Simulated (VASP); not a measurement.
# RaSe (F-43m) in VASP: further runs

Runs on RaSe. Level: PBE. Tasks: single point.

All numbers are computed with VASP 6.6.1; they aren't measurements. Logs are shortened: lines on timing, memory, paths and dates and some standing lists are left out, and cuts for length are marked.

## Step 1: The cell of the first run

The structure is cubic, space group F-43m (No. 216). Conventional cell: a = 7.756 Å, b = 7.756 Å, c = 7.756 Å, α = 90.00°, β = 90.00°, γ = 90.00°. Ra (site symmetry -43m) has 4 Se at 3.36 Å within 4.4 Å. Se (site symmetry -43m) has 4 Ra at 3.36 Å within 4.4 Å.

## Step 2: Single point, PBE

INCAR

```
PREC     = Accurate       # precision mode
ENCUT    = 520            # plane-wave cutoff, eV
EDIFF    = 1E-6           # SCF threshold, eV
ISMEAR   = 0              # smearing method
SIGMA    = 0.05           # smearing width, eV
LREAL    = F              # projectors in reciprocal space
LASPH    = T              # aspherical terms in the spheres
NELM     = 100            # most SCF steps
ALGO     = Fast           # electronic algorithm
ISIF     = 2              # what is computed and relaxed
LWAVE    = F              # write WAVECAR
LCHARG   = F              # write CHGCAR
GGA      = PE             # functional
NBANDS   = 15             # bands
```

KPOINTS

```
regular mesh
0
Gamma
  8 8 8
```

POSCAR

```
RaSe
1.0
    0.0000000000      3.8777888768      3.8777888768
    3.8777888768      0.0000000000      3.8777888768
    3.8777888768      3.8777888768      0.0000000000
Ra Se
1 1
Direct
    0.0000000000      0.0000000000      0.0000000000
    0.2500000000      0.2500000000      0.2500000000
```

Potentials or basis: VASP PAW PBE potentials, release 64 (Ra_sv, Se).

On the command line:

```bash
$ cat potpaw_PBE.64/Ra_sv/POTCAR potpaw_PBE.64/Se/POTCAR > POTCAR
$ mpirun -np 1 vasp_std > vasp.out
```

OUTCAR:

```text
PREC = Accurate
   ENCUT = 520
   EDIFF = 1E-6
   ISMEAR = 0
   LREAL = F
   LASPH = T
   NELM = 100
   ISIF = 2
   GGA = PE

 ion  position               nearest neighbor table
   1  0.000  0.000  0.000-
   2  0.250  0.250  0.250-

  LATTYP: Found a face centered cubic cell.
 ALAT       =     7.7555777536

  Lattice vectors:

 A1 = (   0.0000000000,   3.8777888768,   3.8777888768)
 A2 = (   3.8777888768,   0.0000000000,   3.8777888768)
 A3 = (   3.8777888768,   3.8777888768,   0.0000000000)

Analysis of symmetry for initial positions (statically):
=====================================================================
 Subroutine PRICEL returns:
 Original cell was already a primitive cell.

 Routine SETGRP: Setting up the symmetry group for a
 face centered cubic supercell.

 Subroutine GETGRP returns: Found 24 space group operations
 (whereof 24 operations were pure point group operations)
 out of a pool of 48 trial point group operations.

The static configuration has the point symmetry T_d .

Analysis of symmetry for dynamics (positions and initial velocities):
=====================================================================
 Subroutine PRICEL returns:
 Original cell was already a primitive cell.

 Routine SETGRP: Setting up the symmetry group for a
 face centered cubic supercell.

 Subroutine GETGRP returns: Found 24 space group operations
 (whereof 24 operations were pure point group operations)
 out of a pool of 48 trial point group operations.

The dynamic configuration has the point symmetry T_d .

 Subroutine INISYM returns: Found 24 space group operations
 (whereof 24 operations are pure point group operations),
 and found     1 'primitive' translations

----------------------------------------------------------------------------------------

                                     Primitive cell

  volume of cell :     116.6225

  direct lattice vectors                    reciprocal lattice vectors
     0.000000000  3.877788877  3.877788877    -0.128939459  0.128939459  0.128939459
     3.877788877  0.000000000  3.877788877     0.128939459 -0.128939459  0.128939459
     3.877788877  3.877788877  0.000000000     0.128939459  0.128939459 -0.128939459

  length of vectors
     5.484021622  5.484021622  5.484021622     0.223329694  0.223329694  0.223329694

  position of ions in fractional coordinates (direct lattice)
     0.000000000  0.000000000  0.000000000
     0.250000000  0.250000000  0.250000000

  ion indices of the primitive-cell ions
   primitive index   ion index
                 1           1
                 2           2

----------------------------------------------------------------------------------------

 KPOINTS: regular mesh

Automatic generation of k-mesh.
 Grid dimensions read from file:
 generate k-points for:    8    8    8

 Generating k-lattice:

  Cartesian coordinates                     Fractional coordinates (reciprocal lattice)
    -0.016117432  0.016117432  0.016117432     0.125000000  0.000000000  0.000000000
     0.016117432 -0.016117432  0.016117432     0.000000000  0.125000000  0.000000000
     0.016117432  0.016117432 -0.016117432     0.000000000  0.000000000  0.125000000

  Length of vectors
     0.027916212  0.027916212  0.027916212

  Shift w.r.t. Gamma in fractional coordinates (k-lattice)
     0.000000000  0.000000000  0.000000000

 Subroutine IBZKPT returns following result:
 ===========================================

 Found     29 irreducible k-points:

 Following reciprocal coordinates:
            Coordinates               Weight
  0.000000  0.000000  0.000000      1.000000
  0.125000  0.000000  0.000000      8.000000
  0.250000  0.000000  0.000000      8.000000
  0.375000  0.000000  0.000000      8.000000
  0.500000  0.000000  0.000000      4.000000
  0.125000  0.125000  0.000000      6.000000
[... 16 lines left out ...]
  0.500000  0.250000  0.125000     48.000000
 -0.375000  0.250000  0.125000     24.000000
 [... further k-points ...]
   k-points           NKPTS =     29   k-points in BZ     NKDIM =     29   number of bands    NBANDS=     15
   number of dos      NEDOS =    301   number of ions     NIONS =      2
   total plane-waves  NPLWV =  74088
   dimension x,y,z NGX =    42 NGY =   42 NGZ =   42
   dimension x,y,z NGXF=    84 NGYF=   84 NGZF=   84
   ions per type =               1   1
   NGX,Y,Z   is equivalent  to a cutoff of  12.73, 12.73, 12.73 a.u.
   NGXF,Y,Z  is equivalent  to a cutoff of  25.46, 25.46, 25.46 a.u.
 SYSTEM =  unknown system
   PREC   = accura    normal or accurate (medium, high low for compatibility)
   ISTART =      0    job   : 0-new  1-cont  2-samecut
   ICHARG =      2    charge: 1-file 2-atom 10-const
   ISPIN  =      1    spin polarized calculation?
   LNONCOLLINEAR =      F non collinear calculations
   LSORBIT =      F    spin-orbit coupling
   LASPH  =      T    aspherical Exc in radial PAW
   ENCUT  =  520.0 eV  38.22 Ry    6.18 a.u.  10.20 10.20 10.20*2*pi/ulx,y,z
   NELM   =    100;   NELMIN=  2; NELMDL= -5     # of ELM steps
   EDIFF  = 0.1E-05   stopping-criterion for ELM
   LREAL  =      F    real-space projection
   EDIFFG = 0.1E-04   stopping-criterion for IOM
   NSW    =      0    number of steps for IOM
   IBRION =     -1    ionic relax: 0-MD 1-quasi-New 2-CG
   NFREE  =      0    steps in history (QN), initial steepest desc. (CG)
   ISIF   =      2    stress and relaxation
   ISYM   =      2    0-nonsym 1-usesym 2-fastsym
   POTIM  = 0.5000    time-step for ionic-motion
   TEBEG  =    0.0;   TEEND  =   0.0 temperature during run
   PSTRESS=    0.0 pullay stress
   NELECT =      16.0000    total number of electrons
   NUPDOWN=      -1.0000    fix difference up-down
   EMIN   =  10.00;   EMAX   =-10.00  energy-range for DOS
   EFERMI =   0.00;   METHOD = LEGACY
   ISMEAR =     0;   SIGMA  =   0.05  broadening in eV -4-tet -1-fermi 0-gaus
   EFERMI_NEDOS =   21; number of points for ismear=-14 and -15
   IALGO  =     68    algorithm
   IMIX   =      4    mixing-type and parameters
     AMIX     =   0.40;   BMIX     =  1.00
     AMIX_MAG =   1.60;   BMIX_MAG =  1.00
  volume/ion in A,a.u.               =      58.31       393.50
  Fermi-wavevector in a.u.,A,eV,Ry     =   0.844346  1.595583  9.699877  0.712921
  Thomas-Fermi vector in A             =   1.959360
   LORBIT       =      0    0 simple, 1 ext, 2 COOP (PROOUT), +10 PAW based schemes
   GGA     = PE    functional components
   LHFCALC =     F    Hartree Fock is set to
   AEXX    =    0.0000 exact exchange contribution
   IVDW    =     0    specifies the selected vdW correction
   LEPSILON=     F    determine dielectric tensor
   LRPA    =     F    only Hartree local field effects (RPA)
 non-spin polarized calculation
 RMM-DIIS sequential band-by-band and
 Gauss-broadening in eV      SIGMA  =   0.05
  energy-cutoff  :      520.00
  volume of cell :      116.62
 maximum number of plane-waves:      3156
 NGX is ok and might be reduce to    42
   NGX = 21   NGY = 21   NGZ = 21

 number of electron      15.9999998 magnetization

 Free energy of the ion-electron system (eV)
  ---------------------------------------------------
  ext. energy  EPLUGINS =         0.00000000
  ---------------------------------------------------
  free energy    TOTEN  =        -8.17431352 eV

  energy without entropy =       -8.17431352  energy(sigma->0) =       -8.17431352

 E-fermi :   0.1903     XC(G=0):  -6.6538

 val. band max:       -0.1431052656   @ k =  -0.2500   0.5000   0.2500
 cond. band min:       1.7452417369   @ k =   0.0000   0.0000   0.0000
 fundamental gap:      1.8883470025
 Fermi energy:         0.1902542014

 k-point     1 :       0.0000    0.0000    0.0000
  band No.  band energies     occupation
      1     -28.8634      2.00000
      2     -10.5695      2.00000
      3     -10.5695      2.00000
      4     -10.5695      2.00000
      5     -10.3771      2.00000
      6      -0.6250      2.00000
      7      -0.6250      2.00000
      8      -0.6250      2.00000
      9       1.7452      0.00000
     10       4.7136      0.00000
     11       4.7136      0.00000
     12       6.0646      0.00000
     13       6.0646      0.00000
     14       6.0646      0.00000
     15       8.4377      0.00000

 k-point     2 :       0.1250    0.0000    0.0000
  band No.  band energies     occupation
      1     -28.8630      2.00000
      2     -10.7897      2.00000
      3     -10.5732      2.00000
      4     -10.5732      2.00000
      5     -10.1503      2.00000
      6      -0.7088      2.00000
      7      -0.5953      2.00000
      8      -0.5953      2.00000
      9       2.0781      0.00000
     10       4.5779      0.00000
     11       4.5779      0.00000
     12       5.8908      0.00000
     13       6.3579      0.00000
     14       6.3579      0.00000
     15       7.5082      0.00000

 k-point     3 :       0.2500    0.0000    0.0000
  band No.  band energies     occupation
      1     -28.8620      2.00000
      2     -11.0321      2.00000
      3     -10.5820      2.00000
      4     -10.5820      2.00000
      5      -9.8937      2.00000
      6      -0.8102      2.00000
      7      -0.5256      2.00000
      8      -0.5256      2.00000
      9       2.8171      0.00000
     10       4.4653      0.00000
     11       4.4653      0.00000
     12       5.5113      0.00000
     13       6.3568      0.00000
     14       6.6120      0.00000
     15       6.6120      0.00000
[... 343 lines left out ...]
 k-point    23 :       0.5000    0.2500    0.1250
  band No.  band energies     occupation
      1     -28.8605      2.00000
      2     -11.2439      2.00000
      3     -10.6351      2.00000
      4     -10.6030      2.00000
      5      -9.6131      2.00000
      6      -0.8646      2.00000
      7      -0.4473      2.00000
      8      -0.3411      2.00000
      9       3.5268      0.00000
     10       4.0687      0.00000
     11       4.8731      0.00000
     12       5.0013      0.00000
     13       6.1443      0.00000
     14       6.5861      0.00000
     15       6.9804      0.00000

 k-point    24 :      -0.3750    0.2500    0.1250
  band No.  band energies     occupation
      1     -28.8602      2.00000
      2     -11.2816      2.00000
      3     -10.6432      2.00000
      4     -10.6078      2.00000
      5      -9.5642      2.00000
      6      -0.8044      2.00000
      7      -0.4769      2.00000
      8      -0.3088      2.00000
      9       3.4626      0.00000
     10       4.1583      0.00000
     11       4.8604      0.00000
     12       5.0606      0.00000
     13       6.0743      0.00000
     14       6.4872      0.00000
     15       7.3094      0.00000

 [... further k-points ...]
[... 5 lines left out ...]
  --------------------------------------------------------------------------------------
  -------------------------------------------------------------------------------------
  Total       -1.1688531     -1.1688531     -1.1688531      0.0000000      0.0000000      0.0000000
  in kB      -16.0578744    -16.0578744    -16.0578744      0.0000000      0.0000000      0.0000000
  external PRESSURE =     -16.0578744 kB  Pullay stress =       0.0000000 kB

 VOLUME and BASIS-vectors are now :
 -----------------------------------------------------------------------------
  energy-cutoff  :      520.00
  volume of cell :      116.62
      direct lattice vectors                 reciprocal lattice vectors
     0.000000000  3.877788877  3.877788877    -0.128939459  0.128939459  0.128939459
     3.877788877  0.000000000  3.877788877     0.128939459 -0.128939459  0.128939459
     3.877788877  3.877788877  0.000000000     0.128939459  0.128939459 -0.128939459

 POSITION                                       TOTAL-FORCE (eV/Angst)
 -----------------------------------------------------------------------------------
      0.00000      0.00000      0.00000         0.000000      0.000000     -0.000000
      1.93889      1.93889      1.93889         0.000000     -0.000000      0.000000
 -----------------------------------------------------------------------------------
    total drift:                                0.000000      0.000000      0.000000

  FREE ENERGIE OF THE ION-ELECTRON SYSTEM (eV)
  ---------------------------------------------------
  free  energy   TOTEN  =        -8.1743135184 eV

  energy  without entropy=       -8.1743135184  energy(sigma->0) =       -8.17431352
```

Wall time 71 s (1 thread of Intel Xeon Platinum 8259CL at 2.50GHz (Skylake/Cascade Lake), shared host); peak memory 0.3 GiB.

What came out:

* Free energy: -8.1743 eV
* Pressure: -1.6 GPa
* Band gap on the k mesh: 1.89 eV (least direct gap 2.37 eV)

Levels at points of the mesh, in eV from the valence-band top:
| k point | band 4 | band 5 | band 6 | band 7 | band 8 | band 9 | band 10 | band 11 | band 12 | band 13 |
| --- | --- | --- | --- | --- | --- | --- | --- | --- | --- | --- |
| (0.00, 0.00, 0.00) | -10.43 | -10.23 | -0.48 | -0.48 | -0.48 | 1.89 | 4.86 | 4.86 | 6.21 | 6.21 |
| (0.50, 0.00, 0.00) | -10.45 | -9.52 | -0.65 | -0.29 | -0.29 | 3.97 | 4.37 | 4.90 | 4.90 | 5.92 |
| (0.50, 0.50, 0.00) | -10.49 | -9.36 | -0.99 | -0.01 | -0.01 | 3.28 | 4.16 | 5.88 | 5.88 | 6.00 |

Caveat: spin-orbit coupling is left out, which moves the levels of the heavy elements. A k mesh can miss the band edges.

(Continued in part 2 of 2.)
